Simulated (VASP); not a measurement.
# TaBiO (P-6m2) in VASP: relaxation of cell and atoms with PBE

Aim: the relaxation of cell and atoms of TaBiO with PBE.

Program: VASP 6.6.1. These are calculated values, not measurements. Logs are shortened: lines on timing, memory, paths and dates and some standing lists are left out, and cuts for length are marked.

**1. The cell of the first run**

Symmetry: P-6m2, No. 187, hexagonal system. The conventional cell has a = 4.130 Å, b = 4.130 Å, c = 4.121 Å, α = 90.00°, β = 90.00°, γ = 120.00°. Ta (site symmetry -6m2) has 6 Bi at 3.15 Å and 6 O at 3.15 Å and 8 Ta at 4.12 to 4.13 Å within 4.2 Å. Bi (site symmetry -6m2) has 3 O at 2.38 Å and 6 Ta at 3.15 Å within 3.2 Å. O (site symmetry -6m2) has 3 Bi at 2.38 Å and 6 Ta at 3.15 Å within 3.2 Å.

The cell was generated, and may not be a known phase.

**2. Relaxation of cell and atoms, PBE**

The input, INCAR:

```
PREC = Accurate ; ENCUT = 600
EDIFF = 1E-7 ; ISMEAR = 0
SIGMA = 0.15 ; LREAL = F
LASPH = T ; NELM = 120
ALGO = Normal ; ISIF = 3
LWAVE = F ; LCHARG = F
GGA = PE ; IBRION = 2
NSW = 36 ; EDIFFG = -0.08
GGA_COMPAT = F ; NELMIN = 4
```

The input, KPOINTS:

```
Automatic mesh
0
Gamma
  4 4 4
```

The input, POSCAR:

```
TaBiO
1.0
    4.1301781700      0.0000000000      0.0000000000
   -2.0650890900      3.5768392200      0.0000000000
    0.0000000000      0.0000000000      4.1210707900
Ta Bi O
1 1 1
Direct
    0.0000000000      0.0000000000      0.0000000000
    0.6666666700      0.3333333300      0.5000000000
    0.3333333300      0.6666666700      0.5000000000
```

Potentials or basis: VASP PAW PBE potentials, release 64 (Ta_pv, Bi_d, O).

Command:

```console
> cat potpaw_PBE.64/Ta_pv/POTCAR potpaw_PBE.64/Bi_d/POTCAR potpaw_PBE.64/O/POTCAR > POTCAR
> mpirun -np 1 vasp_std > vasp.out
```

OUTCAR:

```text
PREC = Accurate
   ENCUT = 600
   EDIFF = 1E-7
   ISMEAR = 0
   LREAL = F
   LASPH = T
   NELM = 120
   ISIF = 3
   GGA = PE
   IBRION = 2
   NSW = 36
   EDIFFG = -0.08
   NELMIN = 4

 ion  position               nearest neighbor table
   1  0.000  0.000  0.000-   2 3.15   2 3.15   2 3.15   2 3.15   2 3.15   2 3.15
   2  0.667  0.333  0.500-   3 2.38   3 2.38   3 2.38   1 3.15   1 3.15   1 3.15   1 3.15   1 3.15
                             1 3.15
   3  0.333  0.667  0.500-   2 2.38   2 2.38   2 2.38

  LATTYP: Found a hexagonal cell.
 ALAT       =     4.1301781700
 C/A-ratio  =     0.9977949184

  Lattice vectors:

 A1 = (   4.1301781700,   0.0000000000,   0.0000000000)
 A2 = (  -2.0650890900,   3.5768392200,   0.0000000000)
 A3 = (   0.0000000000,   0.0000000000,   4.1210707900)

Analysis of symmetry for initial positions (statically):
=====================================================================
 Subroutine PRICEL returns:
 Original cell was already a primitive cell.

 Routine SETGRP: Setting up the symmetry group for a
 hexagonal supercell.

 Subroutine GETGRP returns: Found 12 space group operations
 (whereof 12 operations were pure point group operations)
 out of a pool of 24 trial point group operations.

The static configuration has the point symmetry D_3h.

Analysis of symmetry for dynamics (positions and initial velocities):
=====================================================================
 Subroutine PRICEL returns:
 Original cell was already a primitive cell.

 Routine SETGRP: Setting up the symmetry group for a
 hexagonal supercell.

 Subroutine GETGRP returns: Found 12 space group operations
 (whereof 12 operations were pure point group operations)
 out of a pool of 24 trial point group operations.

The dynamic configuration has the point symmetry D_3h.

 Subroutine INISYM returns: Found 12 space group operations
 (whereof 12 operations are pure point group operations),
 and found     1 'primitive' translations

----------------------------------------------------------------------------------------

                                     Primitive cell

  volume of cell :      60.8805

  direct lattice vectors                    reciprocal lattice vectors
     4.130178170  0.000000000  0.000000000     0.242120305  0.139788224  0.000000000
    -2.065089090  3.576839220  0.000000000     0.000000000  0.279576447  0.000000000
     0.000000000  0.000000000  4.121070790     0.000000000  0.000000000  0.242655380

  length of vectors
     4.130178170  4.130178175  4.121070790     0.279576447  0.279576447  0.242655380

  position of ions in fractional coordinates (direct lattice)
     0.000000000  0.000000000  0.000000000
     0.666666670  0.333333330  0.500000000
     0.333333330  0.666666670  0.500000000

  ion indices of the primitive-cell ions
   primitive index   ion index
                 1           1
                 2           2
                 3           3

----------------------------------------------------------------------------------------

 KPOINTS: Automatic mesh

Automatic generation of k-mesh.
 Grid dimensions read from file:
 generate k-points for:    4    4    4

 Generating k-lattice:

  Cartesian coordinates                     Fractional coordinates (reciprocal lattice)
     0.060530076  0.034947056  0.000000000     0.250000000  0.000000000  0.000000000
     0.000000000  0.069894112  0.000000000     0.000000000  0.250000000  0.000000000
     0.000000000  0.000000000  0.060663845     0.000000000  0.000000000  0.250000000

  Length of vectors
     0.069894112  0.069894112  0.060663845

  Shift w.r.t. Gamma in fractional coordinates (k-lattice)
     0.000000000  0.000000000  0.000000000

 Subroutine IBZKPT returns following result:
 ===========================================

 Found     12 irreducible k-points:

 Following reciprocal coordinates:
            Coordinates               Weight
  0.000000  0.000000  0.000000      1.000000
  0.250000  0.000000  0.000000      6.000000
  0.500000  0.000000  0.000000      3.000000
  0.250000  0.250000  0.000000      6.000000
  0.000000  0.000000  0.250000      2.000000
  0.250000  0.000000  0.250000     12.000000
  0.500000  0.000000  0.250000      6.000000
  0.250000  0.250000  0.250000     12.000000
  0.000000  0.000000  0.500000      1.000000
  0.250000  0.000000  0.500000      6.000000
  0.500000  0.000000  0.500000      3.000000
  0.250000  0.250000  0.500000      6.000000
   k-points           NKPTS =     12   k-points in BZ     NKDIM =     12   number of bands    NBANDS=     20
   number of dos      NEDOS =    301   number of ions     NIONS =      3
   total plane-waves  NPLWV =  46656
   dimension x,y,z NGX =    36 NGY =   36 NGZ =   36
   dimension x,y,z NGXF=    72 NGYF=   72 NGZF=   72
   ions per type =               1   1   1
   NGX,Y,Z   is equivalent  to a cutoff of  14.49, 14.49, 14.52 a.u.
   NGXF,Y,Z  is equivalent  to a cutoff of  28.98, 28.98, 29.05 a.u.
 SYSTEM =  unknown system
   PREC   = accura    normal or accurate (medium, high low for compatibility)
   ISTART =      0    job   : 0-new  1-cont  2-samecut
   ICHARG =      2    charge: 1-file 2-atom 10-const
   ISPIN  =      1    spin polarized calculation?
   LNONCOLLINEAR =      F non collinear calculations
   LSORBIT =      F    spin-orbit coupling
   LASPH  =      T    aspherical Exc in radial PAW
   ENCUT  =  600.0 eV  44.10 Ry    6.64 a.u.   8.25  8.25  8.23*2*pi/ulx,y,z
   NELM   =    120;   NELMIN=  4; NELMDL= -5     # of ELM steps
   EDIFF  = 0.1E-06   stopping-criterion for ELM
   LREAL  =      F    real-space projection
   EDIFFG = -.8E-01   stopping-criterion for IOM
   NSW    =     36    number of steps for IOM
   IBRION =      2    ionic relax: 0-MD 1-quasi-New 2-CG
   NFREE  =      1    steps in history (QN), initial steepest desc. (CG)
   ISIF   =      3    stress and relaxation
   ISYM   =      2    0-nonsym 1-usesym 2-fastsym
   POTIM  = 0.5000    time-step for ionic-motion
   TEBEG  =    0.0;   TEEND  =   0.0 temperature during run
   PSTRESS=    0.0 pullay stress
   NELECT =      32.0000    total number of electrons
   NUPDOWN=      -1.0000    fix difference up-down
   EMIN   =  10.00;   EMAX   =-10.00  energy-range for DOS
   EFERMI =   0.00;   METHOD = LEGACY
   ISMEAR =     0;   SIGMA  =   0.15  broadening in eV -4-tet -1-fermi 0-gaus
   EFERMI_NEDOS =   21; number of points for ismear=-14 and -15
   IALGO  =     38    algorithm
   IMIX   =      4    mixing-type and parameters
     AMIX     =   0.40;   BMIX     =  1.00
     AMIX_MAG =   1.60;   BMIX_MAG =  1.00
  volume/ion in A,a.u.               =      20.29       136.95
  Fermi-wavevector in a.u.,A,eV,Ry     =   1.321190  2.496688 23.749568  1.745544
  Thomas-Fermi vector in A             =   2.450962
   LORBIT       =      0    0 simple, 1 ext, 2 COOP (PROOUT), +10 PAW based schemes
   GGA     = PE    functional components
   LHFCALC =     F    Hartree Fock is set to
   AEXX    =    0.0000 exact exchange contribution
   IVDW    =     0    specifies the selected vdW correction
   LEPSILON=     F    determine dielectric tensor
   LRPA    =     F    only Hartree local field effects (RPA)
 conjugate gradient relaxation of ions
 non-spin polarized calculation
 Gauss-broadening in eV      SIGMA  =   0.15
  energy-cutoff  :      600.00
  volume of cell :       60.88
 maximum number of plane-waves:      2044
 NGX is ok and might be reduce to    36
   NGX = 17   NGY = 17   NGZ = 17

--------------------------------------- Ionic step        1  -------------------------------------------

 number of electron      31.9999996 magnetization

 Free energy of the ion-electron system (eV)
  ---------------------------------------------------
  ext. energy  EPLUGINS =         0.00000000
  ---------------------------------------------------
  free energy    TOTEN  =       -17.63064556 eV

  energy without entropy =      -17.58300590  energy(sigma->0) =      -17.60682573

------------------------ aborting loop because EDIFF is reached ----------------------------------------

  FORCE on cell =-STRESS in cart. coord.  units (eV):
  Direction    XX          YY          ZZ          XY          YZ          ZX
  --------------------------------------------------------------------------------------
  -------------------------------------------------------------------------------------
  Total       -1.2307876     -1.2307876     -4.9992003      0.0000000      0.0000000     -0.0000000
  in kB      -32.3903324    -32.3903325   -131.5627186      0.0000000      0.0000000     -0.0000000
  external PRESSURE =     -65.4477945 kB  Pullay stress =       0.0000000 kB
[... 92 lines left out ...]
  FREE ENERGIE OF THE ION-ELECTRON SYSTEM (eV)
  ---------------------------------------------------
  free  energy   TOTEN  =       -17.9019956785 eV

  energy  without entropy=      -17.8603812651  energy(sigma->0) =      -17.88118847

[... ionic steps 4 to 8 ...]

--------------------------------------- Ionic step        9  -------------------------------------------

 number of electron      32.0000003 magnetization

------------------------ aborting loop because EDIFF is reached ----------------------------------------

  FORCE on cell =-STRESS in cart. coord.  units (eV):
  Direction    XX          YY          ZZ          XY          YZ          ZX
  --------------------------------------------------------------------------------------
  -------------------------------------------------------------------------------------
  Total        0.0583337      0.0583337      1.7299559     -0.0000000      0.0000000      0.0000000
  in kB        1.7746951      1.7746951     52.6307145     -0.0000000      0.0000000      0.0000000
  external PRESSURE =      18.7267016 kB  Pullay stress =       0.0000000 kB
[... 59 lines left out ...]
  energy  without entropy=      -18.8434647747  energy(sigma->0) =      -18.85912956

--------------------------------------- Ionic step       11  -------------------------------------------

 number of electron      32.0000005 magnetization

 Free energy of the ion-electron system (eV)
  ---------------------------------------------------
  ext. energy  EPLUGINS =         0.00000000
  ---------------------------------------------------
  free energy    TOTEN  =       -18.87514348 eV

  energy without entropy =      -18.84420012  energy(sigma->0) =      -18.85967180

 E-fermi :   7.4339     XC(G=0): -11.5781

 val. band max:        7.4271254840   @ k =   0.5000   0.0000   0.5000
 cond. band min:       7.4721884584   @ k =   0.2500   0.2500   0.2500
 fundamental gap:      0.0450629744
 Fermi energy:         7.4338972921

 k-point     1 :       0.0000    0.0000    0.0000
  band No.  band energies     occupation
      1     -28.1089      2.00000
      2     -28.1089      2.00000
      3     -27.6396      2.00000
      4     -15.6385      2.00000
      5     -15.2675      2.00000
      6     -15.2675      2.00000
[... 12 lines left out ...]
     19       9.6176      0.00000
[... 282 lines left out ...]
  FREE ENERGIE OF THE ION-ELECTRON SYSTEM (eV)
  ---------------------------------------------------
  free  energy   TOTEN  =       -18.8751434802 eV

  energy  without entropy=      -18.8442001191  energy(sigma->0) =      -18.85967180

 reached required accuracy - stopping structural energy minimisation
```

It took 3.3 min on 1 thread of Intel Xeon 8481C, shared host; peak memory 0.23 GiB.

What came out:

```
Free energy                           : -18.8751 eV
Relaxed volume                        : 17.81 Å³/atom
Relaxed cell                          : a = 4.472 Å, b = 4.472 Å, c = 3.086 Å, α = 90.00°, β = 90.00°, γ = 120.00°
Space group after relaxing (to 0.1 Å) : P-6m2 (No. 187)
Energy gained by relaxing             : 414.8 meV/atom
Ionic steps                           : 11
Pressure after relaxing               : 0.0 GPa
Band gap on the k mesh                : zero (bands 16 and 17 overlap by 0.50 eV)
```

The path:
| step | energy change (eV) | largest force (eV/Å) | pressure (GPa) | volume (Å³) |
| --- | --- | --- | --- | --- |
| 1 | 0.0000 | 0.0000 | -6.54 | 60.88 |
| 2 | -0.2700 | 0.0000 | 4.01 | 53.79 |
| 3 | -0.2714 | 0.0000 | 4.76 | 53.45 |
| 4 | -0.5671 | 0.0000 | 5.23 | 52.58 |
| 5 | -0.8419 | 0.0000 | 16.72 | 48.30 |
| 6 | -0.9821 | 0.0000 | 7.06 | 51.08 |
| 7 | -1.1311 | 0.0000 | 10.27 | 49.80 |
| 8 | -1.0979 | 0.0000 | -5.38 | 56.22 |
| 9 | -1.2283 | 0.0000 | 1.87 | 52.66 |
| 10 | -1.2441 | 0.0000 | -0.30 | 53.55 |
| 11 | -1.2445 | 0.0000 | -0.03 | 53.43 |

Final structure:
```
CELL_PARAMETERS angstrom
4.47179 0.00000 0.00000
-2.23590 3.87268 0.00000
0.00000 0.00000 3.08550
ATOMIC_POSITIONS crystal
Ta 0.00000 0.00000 0.00000
Bi 0.66667 0.33333 0.50000
O 0.33333 0.66667 0.50000
```

Levels at points of the mesh, in eV from the Fermi level:
```
           k point  band 14  band 15  band 16  band 17  band 18  band 19
(0.00, 0.00, 0.00)    -1.68    -1.20    -1.20     1.74     1.74     2.18
(0.50, 0.00, 0.00)    -1.63    -1.14    -1.12     0.77     1.26     1.73
(0.00, 0.00, 0.50)    -2.23    -2.23    -1.97    -0.28    -0.28     4.14
(0.50, 0.00, 0.50)    -3.03    -0.21    -0.01     0.29     0.58     2.00
```

Caveat: the k points lie up to 0.51 Å⁻¹ apart in the final cell, too coarse for converged energies and pressures of a metal; a cell axis changed by over 15 % at a fixed basis, so the end point is rough; spin-orbit coupling is left out, which moves the levels of the heavy elements.

The gap in the log of VASP goes by the Fermi energy; the results here count the filled bands.